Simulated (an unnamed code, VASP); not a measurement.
**One calculation of Si2Mo, two programs**

```
CELL_PARAMETERS angstrom
-1.60849 1.60849 3.93642
1.60849 -1.60849 3.93642
1.60849 1.60849 -3.93642
ATOMIC_POSITIONS crystal
Mo 0.00000 0.00000 0.00000
Si 0.33510 0.33510 0.00000
Si 0.66490 0.66490 0.00000
```

Alike in both runs: functional PBE; k mesh 18 × 18 × 18; occupations gaussian, width 0.05 eV; no spin polarisation.

The unnamed code relaxed the structure, and its values are those at the end. VASP's run is a single point on that final structure, the one shown.

|  | VASP | unnamed code |
| --- | --- | --- |
| version | VASP 6.6.1 | unnamed code |
| potentials or method | VASP PAW PBE potentials, release 64 (Mo_sv, Si) | scalar-relativistic, plane waves, PAW |
| plane-wave cutoff (eV) | 500 | 420 |
| valence electrons in the cell | 22 | 22 |

```tsv
	VASP	unnamed code	unnamed code less VASP
pressure (GPa)	0.2	0.0	-0.17
```

The functional is the same, so the differences come from potentials, cutoffs and numerics.

Time and hardware:

|  | unnamed code | VASP |
| --- | --- | --- |
| wall time | 9.4 s | not given |
| run on | 4 threads | 1 core |
| processor | Intel Xeon 6975P-C (Granite Rapids) | virtual AMD Turin |
| launch command | `dft run input.yaml --threads 4 --pin off --max-ram 14336MiB --backend cpu --events-out ev --progress --plain --runs-dir out` | `mpirun -np 1 vasp_std > vasp.out` |

Each time is that of a single run on a shared host, so it is rough. The unnamed code's time covers its whole relaxation, of 5 steps. The unnamed code was a development build. These times show the scale of the cost.
